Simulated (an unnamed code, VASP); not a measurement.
PbSe in VASP and in the unnamed code

```
CELL_PARAMETERS angstrom
2.15987 1.24700 3.65283
-2.15987 1.24700 3.65283
0.00000 -2.49400 3.65283
ATOMIC_POSITIONS crystal
Pb 0.98132 0.98132 0.98132
Se 0.51868 0.51868 0.51868
```

Alike in both runs: task single point; functional PBE; k mesh 6 × 6 × 6; occupations gaussian, width 0.1 eV; no spin polarisation.

|  | VASP | unnamed code |
| --- | --- | --- |
| version | VASP 6.6.1 | unnamed code |
| potentials or method | VASP PAW PBE potentials, release 64 (Pb_d, Se) | scalar-relativistic, plane waves, PAW |
| plane-wave cutoff (eV) | 520 | 420 |
| valence electrons in the cell | 20 | 30 |

|  | VASP | unnamed code | unnamed code less VASP |
| --- | --- | --- | --- |
| gap on the k mesh at the Fermi level (eV) | 0.78 | 0.77 | -0.005 |
| least direct gap on the mesh (eV) | 0.78 | 0.77 | -0.005 |
| pressure (GPa) | 3.1 | 3.1 | +0.01 |
| traceless stress, the component that is largest in VASP (GPa) | -0.27 | -0.26 | +0.012 |
| rms of the force components (eV/Å) | 0.329 | 0.325 | -0.0047 |

Atom by atom the forces differ by 0.005 eV/Å (rms over components). VASP's potentials hold 20 valence electrons a cell and the unnamed code's 30, so a difference there can come from the potentials and not from the codes.

Neither program's run includes spin-orbit coupling.

Time and hardware:

|  | VASP | unnamed code |
| --- | --- | --- |
| wall time | not given | 6.6 s |
| run on | 1 core | 1 thread |
| processor | Intel Xeon Platinum 8488C (Sapphire Rapids) | Arm Neoverse N1 |
| launch command | `mpirun -np 1 vasp_std > vasp.out` | `dft run input.yaml --threads 1 --pin off --max-ram 2560MiB --backend cpu --events-out ev --progress --plain --runs-dir out` |

Each run was timed once on a shared host, so it is rough. A run may also have computed things that aren't shown. The unnamed code was a development build. These times show the scale of the cost.
